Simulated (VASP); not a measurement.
# Pb (Fm-3m) in VASP: relaxation of cell and atoms with LDA

Aim: the relaxation of cell and atoms of Pb with LDA.

Program: VASP 6.6.1. These are calculated values, not measurements. Logs are shortened: lines on timing, memory, paths and dates and some standing lists are left out, and cuts for length are marked.

**1. The cell of the first run**

Symmetry: Fm-3m, No. 225, cubic system. Conventional cell: a = 4.875 Å, b = 4.875 Å, c = 4.875 Å, α = 90.00°, β = 90.00°, γ = 90.00°. Pb (site symmetry m-3m) has 12 Pb at 3.45 Å within 4.5 Å.

**2. Relaxation of cell and atoms, LDA**

Contents of INCAR:

```
SYSTEM = Pb
ALGO = Normal ; EDIFF = 1E-7
EDIFFG = -0.005 ; ENCUT = 500
GGA = CA ; GGA_COMPAT = .False.
IBRION = 2 ; ISIF = 3
ISMEAR = -1 ; LASPH = .True.
LCHARG = .False. ; LREAL = .False.
LWAVE = .False. ; NELM = 120
NELMIN = 4 ; NSW = 60
PREC = Accurate ; SIGMA = 0.1
```

Contents of KPOINTS:

```
k-points
0
Gamma
  14 14 14
  0 0 0
```

Contents of POSCAR:

```
Pb
1.0
    0.0000000000      2.4375461311      2.4375461311
    2.4375461311      0.0000000000      2.4375461311
    2.4375461311      2.4375461311      0.0000000000
Pb
1
Direct
    0.0000000000      0.0000000000      0.0000000000
```

Potentials or basis: VASP PAW LDA potentials, release 64 (Pb_d).

Run with:

```bash
$ cat potpaw_LDA.64/Pb_d/POTCAR > POTCAR
$ mpirun -np 1 vasp_std > vasp.out
```

OUTCAR:

```text
SYSTEM = Pb
   EDIFF = 1E-7
   EDIFFG = -0.005
   ENCUT = 500
   GGA = CA
   IBRION = 2
   ISIF = 3
   ISMEAR = -1
   LASPH = .True.
   LREAL = .False.
   NELM = 120
   NELMIN = 4
   NSW = 60
   PREC = Accurate

 ion  position               nearest neighbor table
   1  0.000  0.000  0.000-

  LATTYP: Found a face centered cubic cell.
 ALAT       =     4.8750922622

  Lattice vectors:

 A1 = (   0.0000000000,   2.4375461311,   2.4375461311)
 A2 = (   2.4375461311,   0.0000000000,   2.4375461311)
 A3 = (   2.4375461311,   2.4375461311,   0.0000000000)

Analysis of symmetry for initial positions (statically):
=====================================================================
 Subroutine PRICEL returns:
 Original cell was already a primitive cell.

 Routine SETGRP: Setting up the symmetry group for a
 face centered cubic supercell.

 Subroutine GETGRP returns: Found 48 space group operations
 (whereof 48 operations were pure point group operations)
 out of a pool of 48 trial point group operations.

The static configuration has the point symmetry O_h .

Analysis of symmetry for dynamics (positions and initial velocities):
=====================================================================
 Subroutine PRICEL returns:
 Original cell was already a primitive cell.

 Routine SETGRP: Setting up the symmetry group for a
 face centered cubic supercell.

 Subroutine GETGRP returns: Found 48 space group operations
 (whereof 48 operations were pure point group operations)
 out of a pool of 48 trial point group operations.

The dynamic configuration has the point symmetry O_h .

 Subroutine INISYM returns: Found 48 space group operations
 (whereof 48 operations are pure point group operations),
 and found     1 'primitive' translations

----------------------------------------------------------------------------------------

                                     Primitive cell

  volume of cell :      28.9660

  direct lattice vectors                    reciprocal lattice vectors
     0.000000000  2.437546131  2.437546131    -0.205124323  0.205124323  0.205124323
     2.437546131  0.000000000  2.437546131     0.205124323 -0.205124323  0.205124323
     2.437546131  2.437546131  0.000000000     0.205124323  0.205124323 -0.205124323

  length of vectors
     3.447210798  3.447210798  3.447210798     0.355285749  0.355285749  0.355285749

  position of ions in fractional coordinates (direct lattice)
[... 96 lines left out ...]
     AMIX     =   0.40;   BMIX     =  1.00
     AMIX_MAG =   1.60;   BMIX_MAG =  1.00
  volume/ion in A,a.u.               =      28.97       195.47
  Fermi-wavevector in a.u.,A,eV,Ry     =   1.284758  2.427841 22.457819  1.650603
  Thomas-Fermi vector in A             =   2.416933
   LORBIT       =      0    0 simple, 1 ext, 2 COOP (PROOUT), +10 PAW based schemes
   GGA     = CA    functional components
   LHFCALC =     F    Hartree Fock is set to
   AEXX    =    0.0000 exact exchange contribution
   IVDW    =     0    specifies the selected vdW correction
   LEPSILON=     F    determine dielectric tensor
   LRPA    =     F    only Hartree local field effects (RPA)
 conjugate gradient relaxation of ions
 non-spin polarized calculation
  energy-cutoff  :      500.00
  volume of cell :       28.97
 maximum number of plane-waves:       754
 NGX is ok and might be reduce to    28

--------------------------------------- Ionic step        1  -------------------------------------------

 number of electron      13.9999999 magnetization

 Free energy of the ion-electron system (eV)
  ---------------------------------------------------
  ext. energy  EPLUGINS =         0.00000000
  ---------------------------------------------------
  free energy    TOTEN  =        -4.26393185 eV

  energy without entropy =       -4.24866958  energy(sigma->0) =       -4.25630072

------------------------ aborting loop because EDIFF is reached ----------------------------------------

  FORCE on cell =-STRESS in cart. coord.  units (eV):
  Direction    XX          YY          ZZ          XY          YZ          ZX
  --------------------------------------------------------------------------------------
  -------------------------------------------------------------------------------------
  Total        0.0559308      0.0559308      0.0559308     -0.0000000     -0.0000000      0.0000000
  in kB        3.0936653      3.0936653      3.0936653     -0.0000000     -0.0000000      0.0000000
  external PRESSURE =       3.0936653 kB  Pullay stress =       0.0000000 kB
[... 57 lines left out ...]
--------------------------------------- Ionic step        3  -------------------------------------------

 number of electron      13.9999999 magnetization

 Free energy of the ion-electron system (eV)
  ---------------------------------------------------
  ext. energy  EPLUGINS =         0.00000000
  ---------------------------------------------------
  free energy    TOTEN  =        -4.26409455 eV

  energy without entropy =       -4.24880456  energy(sigma->0) =       -4.25644955

 E-fermi :   7.5106     XC(G=0): -10.6471

 val. band max:        7.4975500285   @ k =  -0.2857   0.2857   0.0714
 cond. band min:       7.5620578829   @ k =   0.3571   0.2143   0.0000
 fundamental gap:      0.0645078545
 Fermi energy:         7.5106493190

 k-point     1 :       0.0000    0.0000    0.0000
  band No.  band energies     occupation
      1      -9.5727      2.00000
      2      -9.5727      2.00000
      3      -9.5727      2.00000
      4      -9.4116      2.00000
      5      -9.4116      2.00000
      6      -4.5763      2.00000
      7      15.1348      0.00000
      8      15.1348      0.00000
      9      15.1348      0.00000
     10      17.3146      0.00000
     11      19.4482      0.00000
[... 309 lines left out ...]
 k-point    24 :       0.2857    0.1429    0.0000
  band No.  band energies     occupation
      1      -9.6209      2.00000
      2      -9.5071      2.00000
      3      -9.4747      2.00000
      4      -9.4280      2.00000
      5      -9.3333      2.00000
      6      -3.0785      2.00000
      7       8.7996      0.00001
      8      12.3270      0.00000
      9      12.6425      0.00000
     10      16.0662      0.00000
     11      17.7210      0.00000

 [... further k-points ...]

------------------------ aborting loop because EDIFF is reached ----------------------------------------

  FORCE on cell =-STRESS in cart. coord.  units (eV):
  Direction    XX          YY          ZZ          XY          YZ          ZX
  --------------------------------------------------------------------------------------
  -------------------------------------------------------------------------------------
  Total       -0.0001369     -0.0001369     -0.0001369      0.0000000      0.0000000     -0.0000000
  in kB       -0.0075306     -0.0075306     -0.0075306      0.0000000      0.0000000     -0.0000000
  external PRESSURE =      -0.0075306 kB  Pullay stress =       0.0000000 kB
[... 16 lines left out ...]
  FREE ENERGIE OF THE ION-ELECTRON SYSTEM (eV)
  ---------------------------------------------------
  free  energy   TOTEN  =        -4.2640945477 eV

  energy  without entropy=       -4.2488045576  energy(sigma->0) =       -4.25644955

 reached required accuracy - stopping structural energy minimisation
```

It took 56 s on 1 thread of Intel Xeon (Emerald Rapids), shared host; peak memory 0.17 GiB.

Results:

```yaml
Free_energy: -4.2641 eV
Relaxed_volume: 29.14 Å³/atom
Relaxed_cell: a = 3.454 Å, b = 3.454 Å, c = 3.454 Å, α = 60.00°, β = 60.00°, γ = 60.00°
Space_group_after_relaxing_to_0.1_Å: Fm-3m (No. 225)
Energy_gained_by_relaxing: 0.2 meV/atom
Ionic_steps: 3
Pressure_after_relaxing: 0.0 GPa
Band_gap_on_the_k_mesh: zero (bands 7 and 8 overlap by 9.30 eV)
```

The path:
| step | energy change (eV) | largest force (eV/Å) | pressure (GPa) | volume (Å³) |
| --- | --- | --- | --- | --- |
| 1 | 0.0000 | 0.0000 | 0.31 | 28.97 |
| 2 | -0.0001 | 0.0000 | -0.12 | 29.20 |
| 3 | -0.0002 | 0.0000 | 0.00 | 29.14 |

Final structure:
```
Pb
1.0
     0.00000    2.44228    2.44228
     2.44228    0.00000    2.44228
     2.44228    2.44228    0.00000
Pb
1
Direct
  0.00000 0.00000 0.00000
```

Caveat: spin-orbit coupling is left out, which moves the levels of the heavy elements.

The gap in the log of VASP goes by the Fermi energy; the results here count the filled bands.